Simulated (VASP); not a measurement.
# InSb (Imm2) in VASP: single point with r2SCAN

Aim: the single point of InSb with r2SCAN.

Program: VASP 6.6.1. These are calculated values, not measurements. Logs are shortened: lines on timing, memory, paths and dates and some standing lists are left out, and cuts for length are marked.

## (1) The cell of the first run

Symmetry: Imm2, No. 44, orthorhombic system. The conventional cell has a = 4.590 Å, b = 4.639 Å, c = 6.591 Å, α = 90.00°, β = 90.00°, γ = 90.00°. Within 3.7 Å of In (site symmetry mm2) lie 4 Sb at 2.83 to 2.84 Å. Within 3.7 Å of Sb (site symmetry mm2) lie 4 In at 2.83 to 2.84 Å.

## (2) Single point, r2SCAN

Input file POSCAR:

```
InSb
1.0
   -0.0173308186      3.2629622381      3.2954906530
    3.2629622381     -0.0173308186      3.2954906530
    3.2456314195      3.2456314195      0.0000000000
In Sb
1 1
Direct
   -0.0008696672     -0.0008696672      0.0008696672
    0.2508696672      0.2508696672      0.2491303328
```

Input file INCAR.step1:

```
ALGO     = Normal         # electronic algorithm
EDIFF    = 1E-5           # SCF threshold, eV
ENCUT    = 550            # plane-wave cutoff, eV
GGA      = PE             # functional
GGA_COMPAT= F            
ISMEAR   = 0              # smearing method
LASPH    = T              # aspherical terms in the spheres
LCHARG   = F              # write CHGCAR
LREAL    = F              # projectors in reciprocal space
LWAVE    = T              # write WAVECAR
NBANDS   = 16             # bands
NELM     = 120            # most SCF steps
PREC     = Accurate       # precision mode
SIGMA    = 0.01           # smearing width, eV
```

Input file INCAR.step2:

```
ALGO     = Normal         # electronic algorithm
EDIFF    = 1E-6           # SCF threshold, eV
ENCUT    = 550            # plane-wave cutoff, eV
GGA_COMPAT= F            
ISIF     = 2              # what is computed and relaxed
ISMEAR   = 0              # smearing method
ISTART   = 1            
LASPH    = T              # aspherical terms in the spheres
LCHARG   = T              # write CHGCAR
LELF     = T              # ELF
LMIXTAU  = T            
LREAL    = F              # projectors in reciprocal space
LVHAR    = T            
LWAVE    = F              # write WAVECAR
METAGGA  = R2SCAN         # meta-GGA
NBANDS   = 16             # bands
NELM     = 120            # most SCF steps
PREC     = Accurate       # precision mode
SIGMA    = 0.01           # smearing width, eV
```

Input file KPOINTS:

```
k-points
0
Gamma
  10 10 10
```

Potentials or basis: VASP PAW PBE potentials, release 64 (In_d, Sb).

Run with:

```bash
$ cat potpaw_PBE.64/In_d/POTCAR potpaw_PBE.64/Sb/POTCAR > POTCAR
$ cp INCAR.step1 INCAR
$ mpirun -np 1 vasp_std > vasp.out
$ cp INCAR.step2 INCAR
$ mpirun -np 1 vasp_std > vasp.out
```

OUTCAR:

```text
EDIFF = 1E-6
   ENCUT = 550
   ISIF = 2
   ISMEAR = 0
   ISTART = 1
   LASPH = T
   LREAL = F
   METAGGA = R2SCAN
   NELM = 120
   PREC = Accurate

 ion  position               nearest neighbor table
   1  0.999  0.999  0.001-   2 2.83   2 2.83   2 2.84   2 2.84
   2  0.251  0.251  0.249-   1 2.83   1 2.83   1 2.84   1 2.84

  LATTYP: Found a body centered orthorhombic cell.
 ALAT       =     4.5900159719
 B/A-ratio  =     1.0106794743
 C/A-ratio  =     1.4359386430

  Lattice vectors:

 A1 = (   0.0173308186,  -3.2629622381,  -3.2954906530)
 A2 = (  -0.0173308186,   3.2629622381,  -3.2954906530)
 A3 = (   3.2629622381,  -0.0173308186,   3.2954906530)

Analysis of symmetry for initial positions (statically):
=====================================================================
 Subroutine PRICEL returns:
 Original cell was already a primitive cell.

 Routine SETGRP: Setting up the symmetry group for a
 body centered orthorhombic supercell.

 Subroutine GETGRP returns: Found  4 space group operations
 (whereof  4 operations were pure point group operations)
 out of a pool of  8 trial point group operations.

The static configuration has the point symmetry C_2v.

Analysis of symmetry for dynamics (positions and initial velocities):
=====================================================================
 Subroutine PRICEL returns:
 Original cell was already a primitive cell.

 Routine SETGRP: Setting up the symmetry group for a
 body centered orthorhombic supercell.

 Subroutine GETGRP returns: Found  4 space group operations
 (whereof  4 operations were pure point group operations)
 out of a pool of  8 trial point group operations.

The dynamic configuration has the point symmetry C_2v.

 Subroutine INISYM returns: Found  4 space group operations
 (whereof  4 operations are pure point group operations),
 and found     1 'primitive' translations

----------------------------------------------------------------------------------------

                                     Primitive cell

  volume of cell :      70.1717

  direct lattice vectors                    reciprocal lattice vectors
    -0.017330819  3.262962238  3.295490653    -0.152425406  0.152425406  0.151722476
     3.262962238 -0.017330819  3.295490653     0.152425406 -0.152425406  0.151722476
     3.245631420  3.245631420  0.000000000     0.154053229  0.154053229 -0.151722476

  length of vectors
     4.637615936  4.637615936  4.590015972     0.263603335  0.263603335  0.265489179

  position of ions in fractional coordinates (direct lattice)
     0.999130333  0.999130333  0.000869667
     0.250869667  0.250869667  0.249130333

  ion indices of the primitive-cell ions
   primitive index   ion index
                 1           1
                 2           2

----------------------------------------------------------------------------------------

 KPOINTS: k-points

Automatic generation of k-mesh.
 Grid dimensions read from file:
 generate k-points for:   10   10   10

 Generating k-lattice:

  Cartesian coordinates                     Fractional coordinates (reciprocal lattice)
    -0.015242541  0.015242541  0.015172248     0.100000000  0.000000000  0.000000000
     0.015242541 -0.015242541  0.015172248     0.000000000  0.100000000  0.000000000
     0.015405323  0.015405323 -0.015172248     0.000000000  0.000000000  0.100000000

  Length of vectors
     0.026360333  0.026360333  0.026548918

  Shift w.r.t. Gamma in fractional coordinates (k-lattice)
     0.000000000  0.000000000  0.000000000

 Subroutine IBZKPT returns following result:
 ===========================================

 Found    171 irreducible k-points:

 Following reciprocal coordinates:
            Coordinates               Weight
  0.000000  0.000000  0.000000      1.000000
  0.100000  0.000000  0.000000      4.000000
  0.200000  0.000000  0.000000      4.000000
  0.300000  0.000000  0.000000      4.000000
  0.400000  0.000000  0.000000      4.000000
  0.500000  0.000000  0.000000      2.000000
[... 16 lines left out ...]
  0.300000  0.300000  0.000000      2.000000
  0.400000  0.300000  0.000000      4.000000
 [... further k-points ...]
   k-points           NKPTS =    171   k-points in BZ     NKDIM =    171   number of bands    NBANDS=     16
   number of dos      NEDOS =    301   number of ions     NIONS =      2
   total plane-waves  NPLWV =  46656
   dimension x,y,z NGX =    36 NGY =   36 NGZ =   36
   dimension x,y,z NGXF=    72 NGYF=   72 NGZF=   72
   ions per type =               1   1
   NGX,Y,Z   is equivalent  to a cutoff of  12.91, 12.91, 13.04 a.u.
   NGXF,Y,Z  is equivalent  to a cutoff of  25.81, 25.81, 26.08 a.u.
 SYSTEM =  unknown system
   PREC   = accura    normal or accurate (medium, high low for compatibility)
   ISTART =      1    job   : 0-new  1-cont  2-samecut
   ICHARG =      0    charge: 1-file 2-atom 10-const
   ISPIN  =      1    spin polarized calculation?
   LNONCOLLINEAR =      F non collinear calculations
   LSORBIT =      F    spin-orbit coupling
   LASPH  =      T    aspherical Exc in radial PAW
   ENCUT  =  550.0 eV  40.42 Ry    6.36 a.u.   8.87  8.87  8.78*2*pi/ulx,y,z
   NELM   =    120;   NELMIN=  2; NELMDL=  0     # of ELM steps
   EDIFF  = 0.1E-05   stopping-criterion for ELM
   LREAL  =      F    real-space projection
   EDIFFG = 0.1E-04   stopping-criterion for IOM
   NSW    =      0    number of steps for IOM
   IBRION =     -1    ionic relax: 0-MD 1-quasi-New 2-CG
   NFREE  =      0    steps in history (QN), initial steepest desc. (CG)
   ISIF   =      2    stress and relaxation
   ISYM   =      2    0-nonsym 1-usesym 2-fastsym
   POTIM  = 0.5000    time-step for ionic-motion
   TEBEG  =    0.0;   TEEND  =   0.0 temperature during run
   PSTRESS=    0.0 pullay stress
   NELECT =      18.0000    total number of electrons
   NUPDOWN=      -1.0000    fix difference up-down
   EMIN   =  10.00;   EMAX   =-10.00  energy-range for DOS
   EFERMI =   0.00;   METHOD = LEGACY
   ISMEAR =     0;   SIGMA  =   0.01  broadening in eV -4-tet -1-fermi 0-gaus
   EFERMI_NEDOS =   21; number of points for ismear=-14 and -15
   IALGO  =     38    algorithm
   IMIX   =      4    mixing-type and parameters
     AMIX     =   0.40;   BMIX     =  1.00
     AMIX_MAG =   1.60;   BMIX_MAG =  1.00
  volume/ion in A,a.u.               =      35.09       236.77
  Fermi-wavevector in a.u.,A,eV,Ry     =   1.040188  1.965670 14.721372  1.081990
  Thomas-Fermi vector in A             =   2.174752
   LORBIT       =      0    0 simple, 1 ext, 2 COOP (PROOUT), +10 PAW based schemes
   METAGGA = R2SCAN    functional components
   LHFCALC =     F    Hartree Fock is set to
   AEXX    =    0.0000 exact exchange contribution
   IVDW    =     0    specifies the selected vdW correction
   LEPSILON=     F    determine dielectric tensor
   LRPA    =     F    only Hartree local field effects (RPA)
 non-spin polarized calculation
 Gauss-broadening in eV      SIGMA  =   0.01
  energy-cutoff  :      550.00
  volume of cell :       70.17
 maximum number of plane-waves:      2078
   NGX = 17   NGY = 17   NGZ = 17

 number of electron      17.9999998 magnetization

 Free energy of the ion-electron system (eV)
  ---------------------------------------------------
  ext. energy  EPLUGINS =         0.00000000
  ---------------------------------------------------
  free energy    TOTEN  =       -48.76665868 eV

  energy without entropy =      -48.76664825  energy(sigma->0) =      -48.76665347

 E-fermi :   4.6421     XC(G=0):  -9.1018

 val. band max:        4.6393237301   @ k =   0.0000   0.0000   0.0000
 cond. band min:       4.6449371406   @ k =   0.0000   0.0000   0.0000
 fundamental gap:      0.0056134105
 Fermi energy:         4.6421304356

 k-point     1 :       0.0000    0.0000    0.0000
  band No.  band energies     occupation
      1     -10.4408      2.00000
      2     -10.4392      2.00000
      3     -10.4383      2.00000
      4     -10.3478      2.00000
      5     -10.3461      2.00000
      6      -6.3272      2.00000
[... 8 lines left out ...]
     15      13.1538      0.00000
     16      13.3055      0.00000

 k-point     2 :       0.1000    0.0000    0.0000
  band No.  band energies     occupation
      1     -10.4437      2.00000
      2     -10.4377      2.00000
      3     -10.4372      2.00000
      4     -10.3479      2.00000
      5     -10.3462      2.00000
      6      -6.2360      2.00000
[... 8 lines left out ...]
     15      12.5696      0.00000
     16      12.7103      0.00000

 k-point     3 :       0.2000    0.0000    0.0000
  band No.  band energies     occupation
      1     -10.4545      2.00000
      2     -10.4327      2.00000
      3     -10.4321      2.00000
      4     -10.3480      2.00000
      5     -10.3463      2.00000
      6      -5.9733      2.00000
[... 8 lines left out ...]
     15      12.1936      0.00000
     16      12.3127      0.00000

 k-point     4 :       0.3000    0.0000    0.0000
  band No.  band energies     occupation
      1     -10.4680      2.00000
      2     -10.4268      2.00000
      3     -10.4263      2.00000
      4     -10.3477      2.00000
      5     -10.3459      2.00000
      6      -5.5813      2.00000
[... 8 lines left out ...]
     15      12.4579      0.00000
     16      12.5533      0.00000
[... 324 lines left out ...]
 k-point    22 :      -0.2000    0.2000    0.0000
  band No.  band energies     occupation
      1     -10.4737      2.00000
      2     -10.4241      2.00000
      3     -10.4214      2.00000
      4     -10.3502      2.00000
      5     -10.3451      2.00000
      6      -5.4423      2.00000
[... 8 lines left out ...]
     15      13.3147      0.00000
     16      13.8034      0.00000

 k-point    23 :       0.3000    0.3000    0.0000
  band No.  band energies     occupation
      1     -10.4920      2.00000
      2     -10.4120      2.00000
      3     -10.4102      2.00000
      4     -10.3566      2.00000
      5     -10.3421      2.00000
      6      -5.3091      2.00000
[... 8 lines left out ...]
     15      14.2239      0.00000
     16      14.6412      0.00000

 k-point    24 :       0.4000    0.3000    0.0000
  band No.  band energies     occupation
      1     -10.5005      2.00000
      2     -10.4068      2.00000
      3     -10.4058      2.00000
      4     -10.3582      2.00000
      5     -10.3414      2.00000
      6      -4.9656      2.00000
[... 8 lines left out ...]
     15      14.6717      0.00000
     16      15.0473      0.00000

 [... further k-points ...]
[... 5 lines left out ...]
  --------------------------------------------------------------------------------------
  -------------------------------------------------------------------------------------
  Total        0.1136696      0.1136696     -0.0188344      0.1362613      0.0000000      0.0000000
  in kB        2.5953321      2.5953321     -0.4300306      3.1111527      0.0000000      0.0000000
  external PRESSURE =       1.5868779 kB  Pullay stress =       0.0000000 kB

 VOLUME and BASIS-vectors are now :
 -----------------------------------------------------------------------------
  energy-cutoff  :      550.00
  volume of cell :       70.17
      direct lattice vectors                 reciprocal lattice vectors
    -0.017330819  3.262962238  3.295490653    -0.152425406  0.152425406  0.151722476
     3.262962238 -0.017330819  3.295490653     0.152425406 -0.152425406  0.151722476
     3.245631420  3.245631420  0.000000000     0.154053229  0.154053229 -0.151722476

 POSITION                                       TOTAL-FORCE (eV/Angst)
 -----------------------------------------------------------------------------------
      3.24563      3.24563      6.58525        -0.000000     -0.000000     -0.001241
      1.62282      1.62282      1.65348         0.000000      0.000000      0.001241
 -----------------------------------------------------------------------------------
    total drift:                               -0.000000     -0.000000      0.000724

  FREE ENERGIE OF THE ION-ELECTRON SYSTEM (eV)
  ---------------------------------------------------
  free  energy   TOTEN  =       -48.7666586825 eV

  energy  without entropy=      -48.7666482535  energy(sigma->0) =      -48.76665347
```

It took 20 min on 1 thread of Oxide Virtual Turin-like, shared host; peak memory 0.35 GiB.

What came out:

* Free energy: -48.7667 eV
* Pressure: 0.2 GPa
* Band gap on the k mesh: 0.01 eV

Caveat: semilocal functionals underestimate gaps, and a narrow one can read as zero; the PAW data sets were made with another functional, which shifts forces and pressure a little; spin-orbit coupling is left out, which moves the levels of the heavy elements.
